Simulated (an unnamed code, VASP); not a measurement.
**SnO2: VASP beside the unnamed code**

INCAR

```
PREC = Accurate
ENCUT = 520
EDIFF = 1E-6
ISMEAR = 0
SIGMA = 0.05
LREAL = False
LASPH = True
NELM = 80
ALGO = Normal
ISIF = 2
LWAVE = False
LCHARG = False
GGA = CA
NBANDS = 35
```

File KPOINTS:

```
Automatic mesh
0
Gamma
  6 6 8
```

POSCAR

```
SnO2
1.0
    4.7212714757      0.0295079467      0.0000000000
    0.0295265405      4.7242464866      0.0000000000
    0.0000000000      0.0000000000      3.1900194031
Sn O
2 4
Direct
    0.5000000000      0.5000000000      0.5000000000
    0.0000000000      0.0000000000      0.0000000000
    0.3055669669      0.3065721211      0.0000000000
    0.8055669669      0.1934278789      0.5000000000
    0.1944330331      0.8065721211      0.5000000000
    0.6944330331      0.6934278789      0.0000000000
```

Input for the unnamed code:

```yaml
crystal:
  lattice:
    - [4.7212714757, 0.0295079467, 0.0]
    - [0.0295265405, 4.7242464866, 0.0]
    - [0.0, 0.0, 3.1900194031]
  atoms:
    - { symbol: Sn, position: [0.5, 0.5, 0.5] }
    - { symbol: Sn, position: [0.0, 0.0, 0.0] }
    - { symbol: O, position: [0.3055669669, 0.3065721211, 0.0] }
    - { symbol: O, position: [0.8055669669, 0.1934278789, 0.5] }
    - { symbol: O, position: [0.1944330331, 0.8065721211, 0.5] }
    - { symbol: O, position: [0.6944330331, 0.6934278789, 0.0] }
basis:
  ecutwfc: 420
kpoints:
  mp_grid: { grid: [6, 6, 8] }
hamiltonian:
  xc: lda
scf:
  occupations: { method: gaussian, width: 0.05 }
output:
  forces: true
  stress: true
  eigenvalues: true
```

Change from the starting cell: strain +0.0125 x Voigt [0, 0, 0, 0, 0, 1], atoms carried along.

Alike in both runs: task single point; functional LDA; k mesh 6 × 6 × 8; occupations gaussian, width 0.05 eV; no spin polarisation.

|  | VASP | unnamed code |
| --- | --- | --- |
| version | VASP 6.6.1 | unnamed code |
| potentials or method | VASP PAW LDA potentials, release 64 (Sn_d, O) | scalar-relativistic, plane waves, PAW |
| plane-wave cutoff (eV) | 520 | 420 |
| valence electrons in the cell | 52 | 52 |

The unnamed code gave:

| Property | Result |
| --- | --- |
| gap on the k mesh at the Fermi level (eV) | 1.16 |
| least direct gap on the mesh (eV) | 1.16 |
| pressure (GPa) | 0.0 |
| traceless stress, the component that is largest in VASP (GPa) | -2.60 |
| rms of the force components (eV/Å) | 0.020 |

What did VASP give for the same quantities?

gap on the k mesh at the Fermi level (eV): 1.20; least direct gap on the mesh (eV): 1.20; pressure (GPa): 1.1; traceless stress, the component that is largest in VASP (GPa): -2.62; rms of the force components (eV/Å): 0.023.

LDA's correlation is that of Perdew and Zunger in VASP and of Perdew and Wang (1992) in the unnamed code. Atom by atom the forces differ by 0.010 eV/Å (rms over components).

Run times:

- unnamed code: 27 s of wall time on 1 thread of an Intel Xeon at 2.5 GHz (Skylake/Cascade Lake), started by `dft run input.yaml --threads 1 --pin off --max-ram 2560MiB --backend cpu --events-out ev --progress --plain --runs-dir out`.

Each time is that of a single run on a host shared with other jobs, which can slow it. A time includes anything else that the run computed. The unnamed code was a development build. These times show the scale of the cost.
